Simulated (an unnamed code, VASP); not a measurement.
One calculation of SnSe2, two programs

```xyz
3
Lattice="5.2704 0.0000 0.0000 0.0000 5.2704 0.0000 0.0000 0.0000 5.7046" Properties=species:S:1:pos:R:3 pbc="T T T"
Sn    0.0000    0.0000    0.0000
Se    0.0000    2.6352    0.0000
Se    2.6352    0.0000    0.0000
```

Alike in both runs: task relaxation of cell and atoms; functional PBE; k mesh 8 × 8 × 6; occupations gaussian, width 0.01 eV; no spin polarisation.

|  | VASP | unnamed code |
| --- | --- | --- |
| version | VASP 6.6.1 | unnamed code |
| potentials or method | VASP PAW PBE potentials, release 64 (Sn_d, Se) | scalar-relativistic, plane waves, PAW |
| plane-wave cutoff (eV) | 600 | 420 |
| valence electrons in the cell | 26 | 46 |

```tsv
	VASP	unnamed code	unnamed code less VASP
gap on the k mesh at the Fermi level, each at its own relaxed structure (eV)	none	none	-
relaxed volume (Å³/atom)	55.51	57.88	+2.371
relaxed length of the cell vector where the two differ most in proportion (Å)	6.002	6.262	+0.2603
```

A gap of «none» marks a metal or a gap that the smearing closes. VASP's potentials hold 26 valence electrons a cell and the unnamed code's 46, so a difference there can come from the potentials and not from the codes.

How long it took:

- unnamed code: 40 s of wall time on 1 thread of an AMD EPYC 9R45 (Zen 5), started by `dft run input.yaml --threads 1 --pin off --max-ram 2560MiB --backend cpu --events-out ev --progress --plain --runs-dir out`.

Each run was timed once on a shared host, so it is rough. The unnamed code's time covers its whole relaxation, of 6 steps. The unnamed code was a development build. These times show the scale of the cost.
